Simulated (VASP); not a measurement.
# NbP in VASP: further runs

NbP is run at these levels: PBE; tasks: single point.

Program: VASP 6.6.1. These are calculated values, not measurements. Logs are shortened: lines on timing, memory, paths and dates and some standing lists are left out, and cuts for length are marked.

## 1. The cell of the first run

Symmetry: P6_3/mmc, No. 194, hexagonal system. Conventional cell: a = 3.630 Å, b = 3.630 Å, c = 5.931 Å, α = 90.00°, β = 90.00°, γ = 120.00°. Within 3.4 Å of Nb (site symmetry -3m) lie 6 P at 2.57 Å and 2 Nb at 2.97 Å. P (site symmetry -6m2) has 6 Nb at 2.57 Å within 3.4 Å.

The cell was generated, and may not be a known phase.

## 2. Single point, PBE

INCAR

```
ALGO     = Normal         # electronic algorithm
EDIFF    = 1E-7           # SCF threshold, eV
ENCUT    = 520            # plane-wave cutoff, eV
GGA      = PE             # functional
ISIF     = 2              # what is computed and relaxed
ISMEAR   = 0              # smearing method
LASPH    = T              # aspherical terms in the spheres
LCHARG   = F              # write CHGCAR
LREAL    = F              # projectors in reciprocal space
LWAVE    = F              # write WAVECAR
NBANDS   = 26             # bands
NELM     = 100            # most SCF steps
PREC     = Accurate       # precision mode
SIGMA    = 0.1            # smearing width, eV
```

KPOINTS

```
k-points
0
Gamma
  6 6 4
```

POSCAR

```
NbP
1.0
    3.6300316500      0.0000000000      0.0000000000
   -1.8150158200      3.1436996200      0.0000000000
    0.0000000000      0.0000000000      5.9311651500
Nb P
2 2
Direct
    0.0000000000      0.0000000000      0.0000000000
    0.0000000000      0.0000000000      0.5000000000
    0.3333333300      0.6666666700      0.2500000000
    0.6666666700      0.3333333300      0.7500000000
```

Potentials or basis: VASP PAW PBE potentials, release 64 (Nb_sv, P).

Started as:

```sh
$ cat potpaw_PBE.64/Nb_sv/POTCAR potpaw_PBE.64/P/POTCAR > POTCAR
$ mpirun -np 1 vasp_std > vasp.out
```

OUTCAR:

```text
EDIFF = 1E-7
   ENCUT = 520
   GGA = PE
   ISIF = 2
   ISMEAR = 0
   LASPH = T
   LREAL = F
   NELM = 100
   PREC = Accurate

 ion  position               nearest neighbor table
   1  0.000  0.000  0.000-   3 2.57   4 2.57   3 2.57   4 2.57   4 2.57   3 2.57   2 2.97   2 2.97

   2  0.000  0.000  0.500-   3 2.57   4 2.57   3 2.57   4 2.57   4 2.57   3 2.57   1 2.97   1 2.97

   3  0.333  0.667  0.250-   1 2.57   2 2.57   1 2.57   2 2.57   1 2.57   2 2.57
   4  0.667  0.333  0.750-   1 2.57   2 2.57   1 2.57   2 2.57   1 2.57   2 2.57

  LATTYP: Found a hexagonal cell.
 ALAT       =     3.6300316500
 C/A-ratio  =     1.6339155473

  Lattice vectors:

 A1 = (   3.6300316500,   0.0000000000,   0.0000000000)
 A2 = (  -1.8150158200,   3.1436996200,   0.0000000000)
 A3 = (   0.0000000000,   0.0000000000,   5.9311651500)

Analysis of symmetry for initial positions (statically):
=====================================================================
 Subroutine PRICEL returns:
 Original cell was already a primitive cell.

 Routine SETGRP: Setting up the symmetry group for a
 hexagonal supercell.

 Subroutine GETGRP returns: Found 24 space group operations
 (whereof 12 operations were pure point group operations)
 out of a pool of 24 trial point group operations.

The static configuration has the point symmetry D_3d.
 The point group associated with its full space group is D_6h.

Analysis of symmetry for dynamics (positions and initial velocities):
=====================================================================
 Subroutine PRICEL returns:
 Original cell was already a primitive cell.

 Routine SETGRP: Setting up the symmetry group for a
 hexagonal supercell.

 Subroutine GETGRP returns: Found 24 space group operations
 (whereof 12 operations were pure point group operations)
 out of a pool of 24 trial point group operations.

The dynamic configuration has the point symmetry D_3d.
 The point group associated with its full space group is D_6h.

 Subroutine INISYM returns: Found 24 space group operations
 (whereof 12 operations are pure point group operations),
 and found     1 'primitive' translations

----------------------------------------------------------------------------------------

                                     Primitive cell

  volume of cell :      67.6849

  direct lattice vectors                    reciprocal lattice vectors
     3.630031650  0.000000000  0.000000000     0.275479692  0.159048274  0.000000000
    -1.815015820  3.143699620  0.000000000     0.000000000  0.318096549  0.000000000
     0.000000000  0.000000000  5.931165150     0.000000000  0.000000000  0.168600937

  length of vectors
     3.630031650  3.630031643  5.931165150     0.318096548  0.318096549  0.168600937

  position of ions in fractional coordinates (direct lattice)
     0.000000000  0.000000000  0.000000000
     0.000000000  0.000000000  0.500000000
     0.333333330  0.666666670  0.250000000
     0.666666670  0.333333330  0.750000000

  ion indices of the primitive-cell ions
   primitive index   ion index
                 1           1
                 2           2
                 3           3
                 4           4

----------------------------------------------------------------------------------------

 KPOINTS: k-points

Automatic generation of k-mesh.
 Grid dimensions read from file:
 generate k-points for:    6    6    4

 Generating k-lattice:

  Cartesian coordinates                     Fractional coordinates (reciprocal lattice)
     0.045913282  0.026508046  0.000000000     0.166666667 -0.000000000  0.000000000
     0.000000000  0.053016091  0.000000000     0.000000000  0.166666667  0.000000000
     0.000000000  0.000000000  0.042150234     0.000000000  0.000000000  0.250000000

  Length of vectors
     0.053016091  0.053016091  0.042150234

  Shift w.r.t. Gamma in fractional coordinates (k-lattice)
     0.000000000  0.000000000  0.000000000

 Subroutine IBZKPT returns following result:
 ===========================================

 Found     21 irreducible k-points:

 Following reciprocal coordinates:
            Coordinates               Weight
  0.000000  0.000000  0.000000      1.000000
  0.166667  0.000000  0.000000      6.000000
  0.333333  0.000000  0.000000      6.000000
  0.500000  0.000000  0.000000      3.000000
  0.166667  0.166667  0.000000      6.000000
  0.333333  0.166667  0.000000     12.000000
[... 13 lines left out ...]
  0.333333  0.166667  0.500000     12.000000
  0.333333  0.333333  0.500000      2.000000
   k-points           NKPTS =     21   k-points in BZ     NKDIM =     21   number of bands    NBANDS=     26
   number of dos      NEDOS =    301   number of ions     NIONS =      4
   total plane-waves  NPLWV =  37632
   dimension x,y,z NGX =    28 NGY =   28 NGZ =   48
   dimension x,y,z NGXF=    56 NGYF=   56 NGZF=   96
   ions per type =               2   2
   NGX,Y,Z   is equivalent  to a cutoff of  12.82, 12.82, 13.45 a.u.
   NGXF,Y,Z  is equivalent  to a cutoff of  25.65, 25.65, 26.91 a.u.
 SYSTEM =  unknown system
   PREC   = accura    normal or accurate (medium, high low for compatibility)
   ISTART =      0    job   : 0-new  1-cont  2-samecut
   ICHARG =      2    charge: 1-file 2-atom 10-const
   ISPIN  =      1    spin polarized calculation?
   LNONCOLLINEAR =      F non collinear calculations
   LSORBIT =      F    spin-orbit coupling
   LASPH  =      T    aspherical Exc in radial PAW
   ENCUT  =  520.0 eV  38.22 Ry    6.18 a.u.   6.75  6.75 11.03*2*pi/ulx,y,z
   NELM   =    100;   NELMIN=  2; NELMDL= -5     # of ELM steps
   EDIFF  = 0.1E-06   stopping-criterion for ELM
   LREAL  =      F    real-space projection
   EDIFFG = 0.1E-05   stopping-criterion for IOM
   NSW    =      0    number of steps for IOM
   IBRION =     -1    ionic relax: 0-MD 1-quasi-New 2-CG
   NFREE  =      0    steps in history (QN), initial steepest desc. (CG)
   ISIF   =      2    stress and relaxation
   ISYM   =      2    0-nonsym 1-usesym 2-fastsym
   POTIM  = 0.5000    time-step for ionic-motion
   TEBEG  =    0.0;   TEEND  =   0.0 temperature during run
   PSTRESS=    0.0 pullay stress
   NELECT =      36.0000    total number of electrons
   NUPDOWN=      -1.0000    fix difference up-down
   EMIN   =  10.00;   EMAX   =-10.00  energy-range for DOS
   EFERMI =   0.00;   METHOD = LEGACY
   ISMEAR =     0;   SIGMA  =   0.10  broadening in eV -4-tet -1-fermi 0-gaus
   EFERMI_NEDOS =   21; number of points for ismear=-14 and -15
   IALGO  =     38    algorithm
   IMIX   =      4    mixing-type and parameters
     AMIX     =   0.40;   BMIX     =  1.00
     AMIX_MAG =   1.60;   BMIX_MAG =  1.00
  volume/ion in A,a.u.               =      16.92       114.19
  Fermi-wavevector in a.u.,A,eV,Ry     =   1.326412  2.506556 23.937673  1.759369
  Thomas-Fermi vector in A             =   2.455801
   LORBIT       =      0    0 simple, 1 ext, 2 COOP (PROOUT), +10 PAW based schemes
   GGA     = PE    functional components
   LHFCALC =     F    Hartree Fock is set to
   AEXX    =    0.0000 exact exchange contribution
   IVDW    =     0    specifies the selected vdW correction
   LEPSILON=     F    determine dielectric tensor
   LRPA    =     F    only Hartree local field effects (RPA)
 non-spin polarized calculation
 Gauss-broadening in eV      SIGMA  =   0.10
  energy-cutoff  :      520.00
  volume of cell :       67.68
 maximum number of plane-waves:      1834
 NGX is ok and might be reduce to    28

 number of electron      36.0000002 magnetization

 Free energy of the ion-electron system (eV)
  ---------------------------------------------------
  ext. energy  EPLUGINS =         0.00000000
  ---------------------------------------------------
  free energy    TOTEN  =       -34.35582904 eV

  energy without entropy =      -34.34514319  energy(sigma->0) =      -34.35048611

 E-fermi :  10.2709     XC(G=0): -11.6798

 val. band max:       10.2347970902   @ k =   0.1667   0.1667   0.5000
 cond. band min:      10.3744153487   @ k =   0.5000   0.0000   0.0000
 fundamental gap:      0.1396182585
 Fermi energy:        10.2708523609

 k-point     1 :       0.0000    0.0000    0.0000
  band No.  band energies     occupation
      1     -45.0634      2.00000
      2     -44.9915      2.00000
      3     -21.4392      2.00000
      4     -21.1422      2.00000
      5     -21.1422      2.00000
      6     -21.0600      2.00000
[... 18 lines left out ...]
     25      15.0341      0.00000
     26      16.3817      0.00000

 k-point     2 :       0.1667    0.0000    0.0000
  band No.  band energies     occupation
      1     -45.0603      2.00000
      2     -44.9888      2.00000
      3     -21.4283      2.00000
      4     -21.1878      2.00000
      5     -21.1525      2.00000
      6     -21.0978      2.00000
[... 18 lines left out ...]
     25      14.8747      0.00000
     26      15.4996      0.00000

 k-point     3 :       0.3333    0.0000    0.0000
  band No.  band energies     occupation
      1     -45.0542      2.00000
      2     -44.9833      2.00000
      3     -21.4064      2.00000
      4     -21.2775      2.00000
      5     -21.1730      2.00000
      6     -21.1725      2.00000
[... 18 lines left out ...]
     25      15.4373      0.00000
     26      15.8713      0.00000

 k-point     4 :       0.5000    0.0000    0.0000
  band No.  band energies     occupation
      1     -45.0511      2.00000
      2     -44.9805      2.00000
      3     -21.3956      2.00000
      4     -21.3214      2.00000
      5     -21.2095      2.00000
      6     -21.1832      2.00000
[... 18 lines left out ...]
     25      15.1296      0.00000
     26      16.5876      0.00000

 k-point     5 :       0.1667    0.1667    0.0000
  band No.  band energies     occupation
      1     -45.0557      2.00000
      2     -44.9846      2.00000
      3     -21.4118      2.00000
      4     -21.2467      2.00000
      5     -21.1766      2.00000
      6     -21.1468      2.00000
[... 18 lines left out ...]
     25      14.5338      0.00000
     26      15.0759      0.00000

 k-point     6 :       0.3333    0.1667    0.0000
  band No.  band energies     occupation
      1     -45.0511      2.00000
      2     -44.9805      2.00000
      3     -21.3953      2.00000
      4     -21.2986      2.00000
      5     -21.2069      2.00000
      6     -21.1904      2.00000
[... 340 lines left out ...]
 k-point    18 :       0.5000    0.0000    0.5000
  band No.  band energies     occupation
      1     -45.0160      2.00000
      2     -45.0160      2.00000
      3     -21.2662      2.00000
      4     -21.2662      2.00000
      5     -21.1398      2.00000
      6     -21.1398      2.00000
[... 18 lines left out ...]
     25      14.4692      0.00000
     26      14.4693      0.00000

 k-point    19 :       0.1667    0.1667    0.5000
  band No.  band energies     occupation
      1     -45.0204      2.00000
      2     -45.0204      2.00000
      3     -21.1977      2.00000
      4     -21.1977      2.00000
      5     -21.1335      2.00000
      6     -21.1335      2.00000
[... 18 lines left out ...]
     25      14.9103      0.00000
     26      14.9103      0.00000

 k-point    20 :       0.3333    0.1667    0.5000
  band No.  band energies     occupation
      1     -45.0160      2.00000
      2     -45.0160      2.00000
      3     -21.2451      2.00000
      4     -21.2451      2.00000
      5     -21.1614      2.00000
      6     -21.1614      2.00000
[... 18 lines left out ...]
     25      15.4451      0.00000
     26      15.4564      0.00000

 k-point    21 :       0.3333    0.3333    0.5000
  band No.  band energies     occupation
      1     -45.0145      2.00000
      2     -45.0145      2.00000
      3     -21.2193      2.00000
      4     -21.2193      2.00000
      5     -21.2127      2.00000
      6     -21.2127      2.00000
[... 18 lines left out ...]
     25      16.3045      0.00000
     26      16.3576      0.00000

------------------------ aborting loop because EDIFF is reached ----------------------------------------

  FORCE on cell =-STRESS in cart. coord.  units (eV):
  Direction    XX          YY          ZZ          XY          YZ          ZX
  --------------------------------------------------------------------------------------
  -------------------------------------------------------------------------------------
  Total       -3.1510156     -3.1510156      3.7886400     -0.0000000      0.0000000      0.0000000
  in kB      -74.5881215    -74.5881212     89.6814141     -0.0000001      0.0000000      0.0000000
  external PRESSURE =     -19.8316095 kB  Pullay stress =       0.0000000 kB

 VOLUME and BASIS-vectors are now :
 -----------------------------------------------------------------------------
  energy-cutoff  :      520.00
  volume of cell :       67.68
      direct lattice vectors                 reciprocal lattice vectors
     3.630031650  0.000000000  0.000000000     0.275479692  0.159048274  0.000000000
    -1.815015820  3.143699620  0.000000000     0.000000000  0.318096549  0.000000000
     0.000000000  0.000000000  5.931165150     0.000000000  0.000000000  0.168600937

 POSITION                                       TOTAL-FORCE (eV/Angst)
 -----------------------------------------------------------------------------------
      0.00000      0.00000      0.00000        -0.000000      0.000000     -0.000000
      0.00000      0.00000      2.96558        -0.000000      0.000000     -0.000000
     -0.00000      2.09580      1.48279        -0.000000     -0.000000      0.000000
      1.81502      1.04790      4.44837         0.000000      0.000000     -0.000000
 -----------------------------------------------------------------------------------
    total drift:                               -0.000000      0.000000      0.000000

  FREE ENERGIE OF THE ION-ELECTRON SYSTEM (eV)
  ---------------------------------------------------
  free  energy   TOTEN  =       -34.3558290384 eV

  energy  without entropy=      -34.3451431862  energy(sigma->0) =      -34.35048611
```

It took 18 s on 1 thread of Intel Xeon 6975P-C (Granite Rapids), shared host; peak memory 0.19 GiB.

Results:

```
Free energy            : -34.3558 eV
Pressure               : -2.0 GPa
Band gap on the k mesh : zero (bands 18 and 19 overlap by 0.96 eV)
```

Stress tensor (GPa, compression positive):
```
-7.46  0.00  0.00
 0.00 -7.46  0.00
 0.00  0.00  8.97
```

Levels at points of the mesh, in eV from the Fermi level:
```
           k point  band 16  band 17  band 18  band 19  band 20  band 21
(0.00, 0.00, 0.00)    -1.24    -0.97    -0.97    -0.12    -0.08    -0.08
(0.50, 0.00, 0.00)    -2.97    -1.72     0.10     0.93     1.17     1.43
(0.00, 0.00, 0.50)    -3.26    -0.24    -0.24    -0.24    -0.24     0.52
(0.50, 0.00, 0.50)    -3.35    -1.10    -1.10     1.45     1.45     1.91
```

Caveat: the stress differs along the axes, from -7 to 9 GPa.

(Part 1 of 3 ends here.)

The gap in the log of VASP goes by the Fermi energy; the results here count the filled bands.